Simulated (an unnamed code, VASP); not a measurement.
MoS2: VASP beside the unnamed code

```xyz
3
Lattice="3.1573 0.0000 0.0000 -1.5787 2.7343 0.0000 0.0000 0.0000 24.5200" Properties=species:S:1:pos:R:3 pbc="T T T"
S     1.5787    0.9114    7.6780
S     1.5787    0.9114   10.7775
Mo    0.0000    1.8229    9.2276
```

Alike in both runs: task single point; functional HSE06; k mesh 6 × 6 × 1; occupations gaussian, width 0.04 eV; no spin polarisation.

```csv
,VASP,unnamed code
version,VASP 6.6.1,unnamed code
potentials or method,"VASP PAW PBE potentials, release 64 (S, Mo_sv), cutoff 400 eV","scalar-relativistic, plane waves, PAW"
valence electrons in the cell,26,26
```

|  | VASP | unnamed code | unnamed code less VASP |
| --- | --- | --- | --- |
| gap on the k mesh at the Fermi level (eV) | 2.21 | 2.21 | -0.002 |
| least direct gap on the mesh (eV) | 2.21 | 2.21 | -0.002 |

With one functional, cell and mesh, what is left measures potentials, basis and numerics. The unnamed code's warnings: xc potential rough in thin density.

Cost of the runs:

- unnamed code: 31 s of wall time on 2 threads of an Intel Xeon Platinum 8488C (Sapphire Rapids), started by `dft run input.yaml --threads 2 --pin off --max-ram 5120MiB --backend cpu --events-out ev --progress --plain --runs-dir out`.

Each time is that of a single run on a host shared with other jobs, which can slow it. A time includes anything else that the run computed. The unnamed code was a development build.
